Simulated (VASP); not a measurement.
A run of VASP 6.6.1 is set up as follows.

File INCAR:

```
SYSTEM = PtS2
  PREC = Accurate
  ENCUT = 520
  EDIFF = 1E-7
  ISMEAR = -1
  SIGMA = 0.02
  LREAL = .FALSE.
  LASPH = .TRUE.
  NELM = 100
  ALGO = Normal
  ISIF = 2
  LWAVE = .FALSE.
  LCHARG = .FALSE.
  LDIPOL = .TRUE.
  IDIPOL = 3
  DIPOL = 0.5 0.5 0.303
  GGA = PE
  NBANDS = 18
```

Contents of KPOINTS:

```
regular mesh
0
G
  12 12 1
  0 0 0
```

Contents of POSCAR:

```
PtS2
1.0
    3.5026231944      0.0000000000      0.0000000000
   -1.7513115972      3.0333606662      0.0000000000
    0.0000000000      0.0000000000     29.6849614792
Pt S
1 2
Direct
    0.0000000000      0.0000000000      0.3031838194
    0.3333333333      0.6666666667      0.3455925748
    0.6666666667      0.3333333333      0.2607750640
```

Potentials or basis: VASP PAW PBE potentials, release 64 (Pt, S).

The run is started by

```bash
$ cat potpaw_PBE.64/Pt/POTCAR potpaw_PBE.64/S/POTCAR > POTCAR
$ mpirun -np 1 vasp_std > vasp.out
```

(1) What does it give for the largest force?

(2) What does it give for the band gap on the k mesh?

Answers

(1) 0.099 eV/Å.

(2) 1.86 eV, indirect (least direct gap 2.03 eV).

Caveat: the cell differs from its parent crystal (strain -1.0%); spin-orbit coupling is left out, which moves the levels of the heavy elements.

Run time: the PBE single point behind this (3 atoms in its input) took 2.3 min (wall time) on one MPI rank of AMD EPYC 9R45 (Zen 5). The host was shared with other jobs.
